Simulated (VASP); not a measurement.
# PbSe (Fm-3m) in VASP: elastic constants with LDA

Aim: the elastic constants of PbSe with LDA.

Program: VASP 6.6.1. These are calculated values, not measurements. Logs are shortened: lines on timing, memory, paths and dates and some standing lists are left out, and cuts for length are marked.

### Step 1. The cell of the first run

Symmetry: Fm-3m, No. 225, cubic system. The conventional cell has a = 5.849 Å, b = 5.849 Å, c = 5.849 Å, α = 90.00°, β = 90.00°, γ = 90.00°. Within 3.9 Å of Pb (site symmetry m-3m) lie 6 Se at 2.92 Å. Se (site symmetry m-3m) has 6 Pb at 2.92 Å within 3.9 Å.

### Step 2. Elastic constants, LDA

Input file INCAR:

```
SYSTEM = PbSe
PREC     = Accurate       ! precision mode
ENCUT    = 600            ! plane-wave cutoff, eV
EDIFF    = 1E-8           ! SCF threshold, eV
ISMEAR   = -1             ! smearing method
SIGMA    = 0.05           ! smearing width, eV
LREAL    = .FALSE.        ! projectors in reciprocal space
LASPH    = .TRUE.         ! aspherical terms in the spheres
NELM     = 60             ! most SCF steps
ALGO     = Normal         ! electronic algorithm
ISIF     = 3              ! what is computed and relaxed
LWAVE    = .FALSE.        ! write WAVECAR
LCHARG   = .FALSE.        ! write CHGCAR
GGA      = CA             ! functional
IBRION   = 6              ! ionic algorithm
NFREE    = 2            
POTIM    = 0.015          ! step
NSW      = 1              ! ionic steps
```

Input file KPOINTS:

```
regular mesh
0
G
  14 14 14
  0 0 0
```

Input file POSCAR:

```
PbSe
1.0
    0.0000000000      2.9247387302      2.9247387302
    2.9247387302      0.0000000000      2.9247387302
    2.9247387302      2.9247387302      0.0000000000
Pb Se
1 1
Direct
    0.0000000000      0.0000000000      0.0000000000
    0.5000000000      0.5000000000      0.5000000000
```

Potentials or basis: VASP PAW LDA potentials, release 64 (Pb_d, Se).

Command:

```
$ cat potpaw_LDA.64/Pb_d/POTCAR potpaw_LDA.64/Se/POTCAR > POTCAR
$ mpirun -np 1 vasp_std > vasp.out
```

OUTCAR:

```text
SYSTEM = PbSe
   PREC = Accurate
   ENCUT = 600
   EDIFF = 1E-8
   ISMEAR = -1
   LREAL = .FALSE.
   LASPH = .TRUE.
   NELM = 60
   ISIF = 3
   GGA = CA
   IBRION = 6
   NFREE = 2
   POTIM = 0.015
   NSW = 1

 ion  position               nearest neighbor table
   1  0.000  0.000  0.000-   2 2.92   2 2.92   2 2.92   2 2.92   2 2.92   2 2.92
   2  0.500  0.500  0.500-   1 2.92   1 2.92   1 2.92   1 2.92   1 2.92   1 2.92

  LATTYP: Found a face centered cubic cell.
 ALAT       =     5.8494774604

  Lattice vectors:

 A1 = (   0.0000000000,   2.9247387302,   2.9247387302)
 A2 = (   2.9247387302,   0.0000000000,   2.9247387302)
 A3 = (   2.9247387302,   2.9247387302,   0.0000000000)

Analysis of symmetry for initial positions (statically):
=====================================================================
 Subroutine PRICEL returns:
 Original cell was already a primitive cell.

 Routine SETGRP: Setting up the symmetry group for a
 face centered cubic supercell.

 Subroutine GETGRP returns: Found 48 space group operations
 (whereof 48 operations were pure point group operations)
 out of a pool of 48 trial point group operations.

The static configuration has the point symmetry O_h .

Analysis of symmetry for dynamics (positions and initial velocities):
=====================================================================
 Subroutine PRICEL returns:
 Original cell was already a primitive cell.

 Routine SETGRP: Setting up the symmetry group for a
 face centered cubic supercell.

 Subroutine GETGRP returns: Found 48 space group operations
 (whereof 48 operations were pure point group operations)
 out of a pool of 48 trial point group operations.

The dynamic configuration has the point symmetry O_h .

 Subroutine INISYM returns: Found 48 space group operations
 (whereof 48 operations are pure point group operations),
 and found     1 'primitive' translations

----------------------------------------------------------------------------------------

                                     Primitive cell

  volume of cell :      50.0370

  direct lattice vectors                    reciprocal lattice vectors
     0.000000000  2.924738730  2.924738730    -0.170955441  0.170955441  0.170955441
     2.924738730  0.000000000  2.924738730     0.170955441 -0.170955441  0.170955441
     2.924738730  2.924738730  0.000000000     0.170955441  0.170955441 -0.170955441

  length of vectors
     4.136205179  4.136205179  4.136205179     0.296103510  0.296103510  0.296103510

  position of ions in fractional coordinates (direct lattice)
     0.000000000  0.000000000  0.000000000
     0.500000000  0.500000000  0.500000000

  ion indices of the primitive-cell ions
   primitive index   ion index
                 1           1
                 2           2

----------------------------------------------------------------------------------------

 KPOINTS: regular mesh

Automatic generation of k-mesh.
 Grid dimensions read from file:
 generate k-points for:   14   14   14

 Generating k-lattice:

  Cartesian coordinates                     Fractional coordinates (reciprocal lattice)
    -0.012211103  0.012211103  0.012211103     0.071428571  0.000000000  0.000000000
     0.012211103 -0.012211103  0.012211103     0.000000000  0.071428571  0.000000000
[... 110 lines left out ...]

  FORCE on cell =-STRESS in cart. coord.  units (eV):
  Direction    XX          YY          ZZ          XY          YZ          ZX
  --------------------------------------------------------------------------------------
  -------------------------------------------------------------------------------------
  Total        2.2564860      2.2564860      2.2564860     -0.0000000      0.0000000     -0.0000000
  in kB       72.2523551     72.2523551     72.2523551     -0.0000000      0.0000000     -0.0000000
  external PRESSURE =      72.2523551 kB  Pullay stress =       0.0000000 kB
[... 89 lines left out ...]
  FREE ENERGIE OF THE ION-ELECTRON SYSTEM (eV)
  ---------------------------------------------------
  free  energy   TOTEN  =        -9.3059910101 eV

  energy  without entropy=       -9.3058320453  energy(sigma->0) =       -9.30591153

[... ionic steps 4 to 14 ...]

--------------------------------------- Ionic step       15  -------------------------------------------

 number of electron      20.0000000 magnetization

------------------------ aborting loop because EDIFF is reached ----------------------------------------
[... 67 lines left out ...]
--------------------------------------- Ionic step       17  -------------------------------------------

 number of electron      20.0000000 magnetization

 Free energy of the ion-electron system (eV)
  ---------------------------------------------------
  ext. energy  EPLUGINS =         0.00000000
  ---------------------------------------------------
  free energy    TOTEN  =        -9.34819057 eV

  energy without entropy =       -9.34806736  energy(sigma->0) =       -9.34812897

 E-fermi :   6.6959     XC(G=0): -10.4708

 val. band max:        6.5433895685   @ k =   0.5000   0.0000   0.0000
 cond. band min:       6.9177895561   @ k =   0.5000   0.0000   0.0000
 fundamental gap:      0.3743999876
 Fermi energy:         6.6959077746

 k-point     1 :       0.0000    0.0000    0.0000
  band No.  band energies     occupation
      1     -10.3466      2.00000
      2     -10.3465      2.00000
      3     -10.3361      2.00000
      4     -10.3361      2.00000
      5     -10.3361      2.00000
      6      -8.1349      2.00000
      7       0.6088      2.00000
      8       4.2179      2.00000
      9       4.2185      2.00000
     10       4.2185      2.00000
     11      11.6399      0.00000
     12      11.6399      0.00000
     13      11.6430      0.00000
     14      12.9145      0.00000
[... 377 lines left out ...]
      1     -10.4097      2.00000
      2     -10.3486      2.00000
      3     -10.3428      2.00000
      4     -10.3085      2.00000
      5     -10.2994      2.00000
      6      -7.4263      2.00000
      7      -1.1968      2.00000
      8       3.7151      2.00000
      9       3.8287      2.00000
     10       5.5324      2.00000
     11       8.2549      0.00000
     12      10.3519      0.00000
     13      10.6850      0.00000
     14      11.9593      0.00000

 [... further k-points ...]
[... 5 lines left out ...]
  --------------------------------------------------------------------------------------
  -------------------------------------------------------------------------------------
  Total        2.2613135      2.2563264      2.2563264     -0.0000000      0.0000000      0.0000000
  in kB       72.4069307     72.2472443     72.2472443     -0.0000000      0.0000000      0.0000000
  external PRESSURE =      72.3004731 kB  Pullay stress =       0.0000000 kB
[... 17 lines left out ...]
  FREE ENERGIE OF THE ION-ELECTRON SYSTEM (eV)
  ---------------------------------------------------
  free  energy   TOTEN  =        -9.3481905714 eV

  energy  without entropy=       -9.3480673637  energy(sigma->0) =       -9.34812897

 INTERNAL STRAIN TENSORS FROM STRAINED CELLS
 ============================================

 INTERNAL STRAIN TENSOR FOR ION    1 for displacements in x,y,z  (eV/Angst):
          X           Y           Z          XY          YZ          ZX
  --------------------------------------------------------------------------------
  x     0.00000     0.00000    -0.00000     0.00000     0.00000     0.00000
  y    -0.00000     0.00000     0.00000     0.00000     0.00000     0.00000
  z    -0.00000    -0.00000     0.00000     0.00000    -0.00000     0.00000

 INTERNAL STRAIN TENSORS FROM DISPLACED ATOMS
 ============================================

 INTERNAL STRAIN TENSOR FOR ION    1 for displacements in x,y,z  (eV/Angst):
          X           Y           Z          XY          YZ          ZX
  --------------------------------------------------------------------------------
  x     0.00000     0.00000     0.00000     0.00000     0.00000     0.00000
  y     0.00000     0.00000     0.00000     0.00000     0.00000     0.00000
  z     0.00000     0.00000     0.00000     0.00000     0.00000     0.00000

 INTERNAL STRAIN TENSOR FOR ION    2 for displacements in x,y,z  (eV/Angst):
          X           Y           Z          XY          YZ          ZX
  --------------------------------------------------------------------------------
  x     0.00000     0.00000     0.00000     0.00000     0.00000     0.00000
  y     0.00000     0.00000     0.00000     0.00000     0.00000     0.00000
  z     0.00000     0.00000     0.00000     0.00000     0.00000     0.00000

 Eigenvectors and eigenvalues of the dynamical matrix
 ----------------------------------------------------

   1 f  =    2.892457 THz    18.173841 2PiTHz   96.481969 cm-1    11.962234 meV
             X         Y         Z           dx          dy          dz
      0.000000  0.000000  0.000000     0.000000    0.525448    0.000000
      2.924739  2.924739  2.924739     0.000000   -0.850826    0.000000
[... 21 lines left out ...]
   6 f/i=    0.000536 THz     0.003369 2PiTHz    0.017885 cm-1     0.002217 meV
             X         Y         Z           dx          dy          dz
      0.000000  0.000000  0.000000     0.000000    0.000000    0.850826
      2.924739  2.924739  2.924739     0.000000    0.000000    0.525448

--------------------------------------------------------------------------------------------------------

 ELASTIC MODULI CONTR FROM IONIC RELAXATION (kBar)
 Direction    XX          YY          ZZ          XY          YZ          ZX
 --------------------------------------------------------------------------------
 XX           0.0000      0.0000      0.0000      0.0000      0.0000      0.0000
 YY           0.0000      0.0000      0.0000      0.0000      0.0000      0.0000
 ZZ           0.0000      0.0000      0.0000      0.0000      0.0000      0.0000
 XY           0.0000      0.0000      0.0000      0.0000      0.0000      0.0000
 YZ           0.0000      0.0000      0.0000      0.0000      0.0000      0.0000
 ZX           0.0000      0.0000      0.0000      0.0000      0.0000      0.0000
 --------------------------------------------------------------------------------

 TOTAL ELASTIC MODULI (kBar)
 Direction    XX          YY          ZZ          XY          YZ          ZX
 --------------------------------------------------------------------------------
 XX        2239.3148    105.4678    105.4678     -0.0000      0.0000      0.0000
 YY         105.4678   2239.3148    105.4678     -0.0000      0.0000      0.0000
 ZZ         105.4678    105.4678   2239.3148      0.0000      0.0000     -0.0000
 XY          -0.0000     -0.0000      0.0000    161.5662     -0.0000     -0.0000
 YZ           0.0000      0.0000      0.0000     -0.0000    161.5662     -0.0000
 ZX           0.0000      0.0000     -0.0000     -0.0000     -0.0000    161.5662
 --------------------------------------------------------------------------------
```

Wall time 2.1 h (1 thread of Oxide Virtual Turin-like, shared host); peak memory 1 GiB.

What came out:

```
Elastic constants C11, C12, C44                         : 231, 18, 16 GPa
Voigt bulk modulus                                      : 89 GPa
Highest phonon frequency at Γ, LO-TO splitting left out : 96 cm⁻¹
```

Phonon frequencies in cm⁻¹ (negative: imaginary):
| q point | frequencies |
| --- | --- |
| (0.000, 0.000, 0.000) | 0 0 0 96 96 96 |

Elastic tensor in Voigt notation (GPa, in the Cartesian axes of the cell as first typed):
```
231  18  18   0   0   0
 18 231  18   0   0   0
 18  18 231   0   0   0
  0   0   0  16   0   0
  0   0   0   0  16   0
  0   0   0   0   0  16
```

Clamped-ion elastic tensor (GPa):
```
231  18  18   0   0   0
 18 231  18   0   0   0
 18  18 231   0   0   0
  0   0   0  16   0   0
  0   0   0   0  16   0
  0   0   0   0   0  16
```

Pressure term: the cell is under a pressure of 7.2 GPa, the mean of the first three numbers on the first "in kB" line of OUTCAR. By convention, VASP's IBRION = 6 tables give the curvature of the energy in logarithmic strain, while the moduli and stability follow from the slopes of stress against strain. In a stressed cell the two differ by the pressure in the nine constants of the upper-left block (C11, C12, …, C33). So 7.2 GPa was added to those nine, and the others, such as C44, are unchanged. That makes C11 231 GPa in place of 224, and the Voigt bulk modulus 89 GPa in place of 82. The table in the OUTCAR excerpt is as VASP printed it.

Caveat: the cell is under stress, which shifts elastic constants; spin-orbit coupling is left out, which moves the levels of the heavy elements.
